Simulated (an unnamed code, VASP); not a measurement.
One calculation of ScH3Br2, two programs

INCAR

```
SYSTEM = ScH3Br2
  ALGO = Normal
  EDIFF = 1E-6
  EDIFFG = -0.04
  ENCUT = 600
  GGA = PE
  IBRION = 2
  ISIF = 3
  ISMEAR = 0
  LASPH = .True.
  LCHARG = .False.
  LREAL = .False.
  LWAVE = .False.
  NELM = 60
  NSW = 90
  PREC = Accurate
  SIGMA = 0.1
```

Contents of KPOINTS:

```
k-points
0
Gamma
  3 3 6
  0 0 0
```

File POSCAR:

```
ScH3Br2
1.0
    6.0835268300      0.0000000000      0.0000000000
   -3.0417634100      5.2684887800      0.0000000000
    0.0000000000      0.0000000000      3.2934112700
Sc H Br
1 3 2
Direct
    0.0000000000      0.0000000000      0.0000000000
    0.5000000000      0.0000000000      0.5000000000
    0.5000000000      0.5000000000      0.5000000000
    0.0000000000      0.5000000000      0.5000000000
    0.3333333300      0.6666666700      0.0000000000
    0.6666666700      0.3333333300      0.0000000000
```

Input for the unnamed code:

```yaml
crystal:
  lattice:
    - [6.08352683, 0.0, 0.0]
    - [-3.04176341, 5.26848878, 0.0]
    - [0.0, 0.0, 3.29341127]
  atoms:
    - { symbol: Sc, position: [0.0, 0.0, 0.0] }
    - { symbol: H, position: [0.5, 0.0, 0.5] }
    - { symbol: H, position: [0.5, 0.5, 0.5] }
    - { symbol: H, position: [0.0, 0.5, 0.5] }
    - { symbol: Br, position: [0.33333333, 0.66666667, 0.0] }
    - { symbol: Br, position: [0.66666667, 0.33333333, 0.0] }
basis:
  ecutwfc: 420
kpoints:
  mp_grid: { grid: [3, 3, 6] }
hamiltonian:
  xc: pbe
scf:
  occupations: { method: gaussian, width: 0.1 }
  lower_state_search: "off"
output:
  forces: true
  stress: true
  eigenvalues: true
relax:
  adjacent_minimum: "off"
  f_tol: 0.04
  max_steps: 70
  cell: { stress_tol: 0.4 }
```

Change from the starting cell: species swapped into the SmB2Ru3 type (P6/mmm, No. 191).

Alike in both runs: task relaxation of cell and atoms; functional PBE; k mesh 3 × 3 × 6; occupations gaussian, width 0.1 eV; no spin polarisation.

|  | VASP | unnamed code |
| --- | --- | --- |
| version | VASP 6.6.1 | unnamed code |
| potentials or method | VASP PAW PBE potentials, release 64 (Sc_sv, H, Br), cutoff 600 eV | scalar-relativistic, plane waves, PAW |
| valence electrons in the cell | 28 | 28 |

|  | VASP | unnamed code | unnamed code less VASP |
| --- | --- | --- | --- |
| gap on the k mesh at the Fermi level, each at its own relaxed structure (eV) | none | none | - |
| relaxed volume (Å³/atom) | 14.27 | 14.20 | -0.069 |
| relaxed cell length with the largest relative difference (Å) | 3.873 | 3.863 | -0.0102 |

A gap of «none» marks a metal or a gap that the smearing closes.

The k mesh is coarse, so the values compare programs but aren't converged. Noted on VASP's run: the volume moved by over 15 %.

Run times:

- unnamed code: 13 s of wall time on 1 thread of an AMD EPYC 7B13 (Zen 3), started by `dft run input.yaml --threads 1 --pin off --max-ram 2560MiB --backend cpu --events-out ev --progress --plain --runs-dir out`.

Each run was timed once on a shared host, so it is rough. The unnamed code's time covers its whole relaxation, of 9 steps. The unnamed code was a development build.
